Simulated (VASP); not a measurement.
# CsPbCl3 (Pm-3m) in VASP: single point with RPBE

Aim: the single point of CsPbCl3 with RPBE.

Program: VASP 6.6.1. These are calculated values, not measurements. Logs are shortened: lines on timing, memory, paths and dates and some standing lists are left out, and cuts for length are marked.

## (1) The cell of the first run

It takes space group Pm-3m (No. 221, cubic). Conventional cell: a = 5.735 Å, b = 5.735 Å, c = 5.735 Å, α = 90.00°, β = 90.00°, γ = 90.00°. Cs (site symmetry m-3m) has 12 Cl at 4.06 Å and 8 Pb at 4.97 Å within 5.3 Å. Pb (site symmetry m-3m) has 6 Cl at 2.87 Å within 3.8 Å. Within 3.8 Å of Cl (site symmetry 4/mmm) lie 2 Pb at 2.87 Å.

## (2) Single point, RPBE

Input file INCAR:

```
  ALGO = Normal
  EDIFF = 1E-6
  ENCUT = 500
  GGA = RP
  GGA_COMPAT = F
  ISIF = 2
  ISMEAR = 0
  LASPH = T
  LCHARG = F
  LREAL = F
  LWAVE = F
  NBANDS = 30
  NELM = 120
  PREC = Accurate
  SIGMA = 0.02
```

Input file KPOINTS:

```
k-points
0
Gamma
  6 6 6
```

Input file POSCAR:

```
CsPbCl3
1.0
    5.7352728893      0.0000000000      0.0000000000
    0.0000000000      5.7352728893      0.0000000000
    0.0000000000      0.0000000000      5.7352728893
Cs Pb Cl
1 1 3
Direct
    0.0000000000      0.0000000000      0.0000000000
    0.5000000000      0.5000000000      0.5000000000
    0.0000000000      0.5000000000      0.5000000000
    0.5000000000      0.0000000000      0.5000000000
    0.5000000000      0.5000000000      0.0000000000
```

Potentials or basis: VASP PAW PBE potentials, release 64 (Cs_sv, Pb_d, Cl).

On the command line:

```console
$ cat potpaw_PBE.64/Cs_sv/POTCAR potpaw_PBE.64/Pb_d/POTCAR potpaw_PBE.64/Cl/POTCAR > POTCAR
$ mpirun -np 1 vasp_std > vasp.out
```

OUTCAR:

```text
EDIFF = 1E-6
   ENCUT = 500
   GGA = RP
   ISIF = 2
   ISMEAR = 0
   LASPH = T
   LREAL = F
   NELM = 120
   PREC = Accurate

 ion  position               nearest neighbor table
   1  0.000  0.000  0.000-
   2  0.500  0.500  0.500-   3 2.87   4 2.87   5 2.87   5 2.87   4 2.87   3 2.87
   3  0.000  0.500  0.500-   2 2.87   2 2.87
   4  0.500  0.000  0.500-   2 2.87   2 2.87
   5  0.500  0.500  0.000-   2 2.87   2 2.87

  LATTYP: Found a simple cubic cell.
 ALAT       =     5.7352728893

  Lattice vectors:

 A1 = (   5.7352728893,   0.0000000000,   0.0000000000)
 A2 = (   0.0000000000,   5.7352728893,   0.0000000000)
 A3 = (   0.0000000000,   0.0000000000,   5.7352728893)

Analysis of symmetry for initial positions (statically):
=====================================================================
 Subroutine PRICEL returns:
 Original cell was already a primitive cell.

 Routine SETGRP: Setting up the symmetry group for a
 simple cubic supercell.

 Subroutine GETGRP returns: Found 48 space group operations
 (whereof 48 operations were pure point group operations)
 out of a pool of 48 trial point group operations.

The static configuration has the point symmetry O_h .

Analysis of symmetry for dynamics (positions and initial velocities):
=====================================================================
 Subroutine PRICEL returns:
 Original cell was already a primitive cell.

 Routine SETGRP: Setting up the symmetry group for a
 simple cubic supercell.

 Subroutine GETGRP returns: Found 48 space group operations
 (whereof 48 operations were pure point group operations)
 out of a pool of 48 trial point group operations.

The dynamic configuration has the point symmetry O_h .

 Subroutine INISYM returns: Found 48 space group operations
 (whereof 48 operations are pure point group operations),
 and found     1 'primitive' translations

----------------------------------------------------------------------------------------

                                     Primitive cell

  volume of cell :     188.6524

  direct lattice vectors                    reciprocal lattice vectors
     5.735272889  0.000000000  0.000000000     0.174359620  0.000000000  0.000000000
     0.000000000  5.735272889  0.000000000     0.000000000  0.174359620  0.000000000
     0.000000000  0.000000000  5.735272889     0.000000000  0.000000000  0.174359620

[... 83 lines left out ...]
   NELM   =    120;   NELMIN=  2; NELMDL= -5     # of ELM steps
   EDIFF  = 0.1E-05   stopping-criterion for ELM
   LREAL  =      F    real-space projection
   EDIFFG = 0.1E-04   stopping-criterion for IOM
   NSW    =      0    number of steps for IOM
   IBRION =     -1    ionic relax: 0-MD 1-quasi-New 2-CG
   NFREE  =      0    steps in history (QN), initial steepest desc. (CG)
   ISIF   =      2    stress and relaxation
   ISYM   =      2    0-nonsym 1-usesym 2-fastsym
   POTIM  = 0.5000    time-step for ionic-motion
   TEBEG  =    0.0;   TEEND  =   0.0 temperature during run
   PSTRESS=    0.0 pullay stress
   NELECT =      44.0000    total number of electrons
   NUPDOWN=      -1.0000    fix difference up-down
   EMIN   =  10.00;   EMAX   =-10.00  energy-range for DOS
   EFERMI =   0.00;   METHOD = LEGACY
   ISMEAR =     0;   SIGMA  =   0.02  broadening in eV -4-tet -1-fermi 0-gaus
   EFERMI_NEDOS =   21; number of points for ismear=-14 and -15
   IALGO  =     38    algorithm
   IMIX   =      4    mixing-type and parameters
     AMIX     =   0.40;   BMIX     =  1.00
     AMIX_MAG =   1.60;   BMIX_MAG =  1.00
  volume/ion in A,a.u.               =      37.73       254.62
  Fermi-wavevector in a.u.,A,eV,Ry     =   1.007716  1.904308 13.816611  1.015492
  Thomas-Fermi vector in A             =   2.140539
   LORBIT       =      0    0 simple, 1 ext, 2 COOP (PROOUT), +10 PAW based schemes
   GGA     = RP    functional components
   LHFCALC =     F    Hartree Fock is set to
   AEXX    =    0.0000 exact exchange contribution
   IVDW    =     0    specifies the selected vdW correction
   LEPSILON=     F    determine dielectric tensor
   LRPA    =     F    only Hartree local field effects (RPA)
 non-spin polarized calculation
 Gauss-broadening in eV      SIGMA  =   0.02
  energy-cutoff  :      500.00
  volume of cell :      188.65
 maximum number of plane-waves:      4828
 NGX is ok and might be reduce to    42

 number of electron      44.0000009 magnetization

 Free energy of the ion-electron system (eV)
  ---------------------------------------------------
  ext. energy  EPLUGINS =         0.00000000
  ---------------------------------------------------
  free energy    TOTEN  =       -16.59315320 eV

  energy without entropy =      -16.59315320  energy(sigma->0) =      -16.59315320

 E-fermi :   1.2047     XC(G=0):  -7.2037

 val. band max:        1.1017435319   @ k =   0.5000   0.5000   0.5000
 cond. band min:       3.4470675190   @ k =   0.5000   0.5000   0.5000
 fundamental gap:      2.3453239871
 Fermi energy:         1.2047367999

 k-point     1 :       0.0000    0.0000    0.0000
  band No.  band energies     occupation
      1     -20.0003      2.00000
      2     -15.4696      2.00000
      3     -15.4696      2.00000
      4     -15.3217      2.00000
      5     -15.3217      2.00000
      6     -15.3217      2.00000
[... 649 lines left out ...]
     29       7.1341      0.00000
     30       8.2003      0.00000

------------------------ aborting loop because EDIFF is reached ----------------------------------------

  FORCE on cell =-STRESS in cart. coord.  units (eV):
  Direction    XX          YY          ZZ          XY          YZ          ZX
  --------------------------------------------------------------------------------------
  -------------------------------------------------------------------------------------
  Total        1.5344203      1.5344203      1.5344203      0.0000000      0.0000000      0.0000000
  in kB       13.0314476     13.0314476     13.0314476      0.0000000      0.0000000      0.0000000
  external PRESSURE =      13.0314476 kB  Pullay stress =       0.0000000 kB

 VOLUME and BASIS-vectors are now :
 -----------------------------------------------------------------------------
  energy-cutoff  :      500.00
  volume of cell :      188.65
      direct lattice vectors                 reciprocal lattice vectors
     5.735272889  0.000000000  0.000000000     0.174359620  0.000000000  0.000000000
     0.000000000  5.735272889  0.000000000     0.000000000  0.174359620  0.000000000
     0.000000000  0.000000000  5.735272889     0.000000000  0.000000000  0.174359620

 POSITION                                       TOTAL-FORCE (eV/Angst)
 -----------------------------------------------------------------------------------
      0.00000      0.00000      0.00000         0.000000      0.000000      0.000000
      2.86764      2.86764      2.86764         0.000000      0.000000      0.000000
      0.00000      2.86764      2.86764         0.000000      0.000000      0.000000
      2.86764      0.00000      2.86764         0.000000      0.000000      0.000000
      2.86764      2.86764      0.00000         0.000000      0.000000      0.000000
 -----------------------------------------------------------------------------------
    total drift:                                0.000000     -0.000000     -0.000000

  FREE ENERGIE OF THE ION-ELECTRON SYSTEM (eV)
  ---------------------------------------------------
  free  energy   TOTEN  =       -16.5931531964 eV

  energy  without entropy=      -16.5931531964  energy(sigma->0) =      -16.59315320
```

stdout:

```text
POSCAR found type information on POSCAR CsPbCl
 POSCAR found :  3 types and       5 ions
 scaLAPACK will be used
 -----------------------------------------------------------------------------
|                                                                             |
|                                                                             |
|     You enforced a specific xc type in the INCAR file but a different       |
|     I HOPE YOU KNOW WHAT YOU ARE DOING!                                     |
|                                                                             |
 -----------------------------------------------------------------------------

 LDA part: xc-table for (Slater+PW92), standard interpolation
 POSCAR, INCAR and KPOINTS ok, starting setup
 FFT: planning ... GRIDC
 FFT: planning ... GRID_SOFT
 FFT: planning ... GRID
 WAVECAR not read
 entering main loop
```

Wall time 1.9 min (1 thread of Intel Xeon 8481C, shared host); peak memory 0.31 GiB.

Results:

```
Free energy            : -16.5932 eV
Pressure               : 1.3 GPa
Band gap on the k mesh : 2.35 eV
```

Levels at points of the mesh, in eV from the valence-band top:
| k point | band 19 | band 20 | band 21 | band 22 | band 23 | band 24 | band 25 | band 26 |
| --- | --- | --- | --- | --- | --- | --- | --- | --- |
| (0.00, 0.00, 0.00) | -2.13 | -2.05 | -2.05 | -2.05 | 3.97 | 4.95 | 4.95 | 5.80 |
| (0.50, 0.00, 0.00) | -2.21 | -2.13 | -2.13 | -1.44 | 3.24 | 5.22 | 5.51 | 5.51 |
| (0.50, 0.50, 0.00) | -2.28 | -2.28 | -1.77 | -0.70 | 2.83 | 2.83 | 5.15 | 5.88 |
| (0.50, 0.50, 0.50) | -1.76 | -1.76 | -1.76 | 0.00 | 2.35 | 2.35 | 2.35 | 5.70 |

Caveat: the PAW data sets were made with another functional, which shifts forces and pressure a little; spin-orbit coupling is left out, which moves the levels of the heavy elements.
